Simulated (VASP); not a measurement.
Here is a VASP 6.6.1 calculation.

File INCAR:

```
PREC     = Accurate       # precision mode
ENCUT    = 520            # plane-wave cutoff, eV
EDIFF    = 1E-7           # SCF threshold, eV
ISMEAR   = -1             # smearing method
SIGMA    = 0.08           # smearing width, eV
LREAL    = False          # projectors in reciprocal space
LASPH    = True           # aspherical terms in the spheres
NELM     = 80             # most SCF steps
ALGO     = Normal         # electronic algorithm
ISIF     = 2              # what is computed and relaxed
LWAVE    = False          # write WAVECAR
LCHARG   = True           # write CHGCAR
GGA      = CA             # functional
LELF     = True           # ELF
LVHAR    = True         
NBANDS   = 18             # bands
```

Contents of KPOINTS:

```
Automatic mesh
0
Gamma
  16 16 16
```

File POSCAR:

```
Ta
1.0
   -2.4943986132      2.4943986132      1.3427873148
    2.4943986132     -2.4943986132      1.3427873148
    2.4943986132      2.4943986132     -1.3427873148
Ta
2
Direct
   -0.3750000000     -0.1250000000     -0.2500000000
    0.3750000000      0.1250000000      0.2500000000
```

Potentials or basis: VASP PAW LDA potentials, release 64 (Ta_pv).

The run is started by

```sh
$ cat potpaw_LDA.64/Ta_pv/POTCAR > POTCAR
$ mpirun -np 1 vasp_std > vasp.out
```

(1) What does it give for the pressure?

(2) What does it give for the band gap on the k mesh?

Results:

(1) 22.6 GPa.

(2) zero (bands 11 and 12 overlap by 1.73 eV).

Caveat: the cell stands under pressure; spin-orbit coupling is left out, which moves the levels of the heavy elements.

Timing: the LDA single point behind this (2 atoms in its input) took 79 s on one MPI rank of Intel Xeon 6975P-C (Granite Rapids). The host was shared with other jobs, which can slow a run.
